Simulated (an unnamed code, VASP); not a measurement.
## MgO in VASP and in the unnamed code

Contents of INCAR:

```
SYSTEM = MgO
PREC = Accurate ; ENCUT = 840
EDIFF = 1E-6 ; ISMEAR = -1
SIGMA = 0.1 ; LREAL = .False.
LASPH = .True. ; NELM = 120
ALGO = Normal ; ISIF = 2
LWAVE = .False. ; LCHARG = .True.
GGA = PE ; LELF = .True.
LVHAR = .True. ; NBANDS = 15
GGA_COMPAT = .False.
```

File KPOINTS:

```
Automatic mesh
0
Gamma
  7 7 7
  0 0 0
```

POSCAR

```
MgO
1.0
    0.0000000000      2.1957500000      2.1957500000
    2.1957500000      0.0000000000      2.1957500000
    2.1957500000      2.1957500000      0.0000000000
Mg O
1 1
Direct
    0.0000000000      0.0000000000      0.0000000000
    0.5000000000      0.5000000000      0.5000000000
```

Input for the unnamed code:

```yaml
crystal:
  lattice:
    - [0.0, 2.19575, 2.19575]
    - [2.19575, 0.0, 2.19575]
    - [2.19575, 2.19575, 0.0]
  atoms:
    - { symbol: Mg, position: [0.0, 0.0, 0.0] }
    - { symbol: O, position: [0.5, 0.5, 0.5] }
hamiltonian:
  xc: pbe
  pseudopotentials: { kind: paw }
basis:
  ecutwfc: 420
kpoints:
  mp_grid: { grid: [7, 7, 7] }
scf:
  occupations: { method: fermi_dirac, width: 0.1 }
  lower_state_search: "off"
  algorithm: density_mixing
  max_iter: 100
  mixing: { algorithm: anderson, ndim: 1, beta: 0.05, preconditioner: none }
output:
  forces: true
  stress: true
```

Alike in both runs: task single point; functional PBE; k mesh 7 × 7 × 7; occupations fermi-dirac, width 0.1 eV; no spin polarisation.

|  | VASP | unnamed code |
| --- | --- | --- |
| version | VASP 6.6.1 | unnamed code |
| potentials or method | VASP PAW PBE potentials, release 64 (Mg_sv, O) | PAW, plane waves, scalar-relativistic |
| plane-wave cutoff (eV) | 840 | 420 |
| valence electrons in the cell | 16 | 16 |

|  | VASP | unnamed code | unnamed code less VASP |
| --- | --- | --- | --- |
| pressure (GPa) | -11.8 | -11.7 | +0.10 |

The functional is the same, so the differences come from potentials, cutoffs and numerics.

How long it took:

|  | VASP | unnamed code |
| --- | --- | --- |
| wall time | not given | 0.78 s |
| run on | 1 core | 2 threads |
| processor | Intel Xeon Platinum 8375C (Ice Lake) | Arm Neoverse V2 |
| launch command | `mpirun -np 1 vasp_std > vasp.out` | `dft run input.yaml --threads 2 --pin off --max-ram 5120MiB --backend cpu --events-out ev --progress --plain --runs-dir out` |

Each time is that of a single run on a host shared with other jobs, which can slow it. A run may also have computed things that aren't shown. The unnamed code was a development build. These times show the scale of the cost.
